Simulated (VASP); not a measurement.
A run of VASP 6.6.1:

INCAR

```
PREC = Accurate
ENCUT = 520
EDIFF = 1E-6
ISMEAR = 0
SIGMA = 0.05
LREAL = False
LASPH = True
NELM = 100
ALGO = Normal
ISIF = 2
LWAVE = False
LCHARG = True
GGA = PE
LELF = True
LVHAR = True
NBANDS = 16
```

File KPOINTS:

```
regular mesh
0
Gamma
  10 10 10
```

POSCAR

```
GaN
1.0
    0.0000000000      2.2535006075      2.2535006075
    2.2535006075      0.0000000000      2.2535006075
    2.2535006075      2.2535006075      0.0000000000
Ga N
1 1
Direct
    0.0384302272      0.0384302272      0.0384302272
    0.7500000000      0.7500000000      0.7500000000
```

Potentials or basis: VASP PAW PBE potentials, release 64 (Ga_d, N).

Command:

```console
$ cat potpaw_PBE.64/Ga_d/POTCAR potpaw_PBE.64/N/POTCAR > POTCAR
$ mpirun -np 1 vasp_std > vasp.out
```

Hardware: 1 thread of Intel Xeon 6975P-C, on a shared host.

Question: How long does it take, and how much memory?

Answer: Wall time 18 s on 1 thread of Intel Xeon 6975P-C, with other jobs on the host, peak memory 0.17 GiB. Counts: scf iterations 13, k points 116.
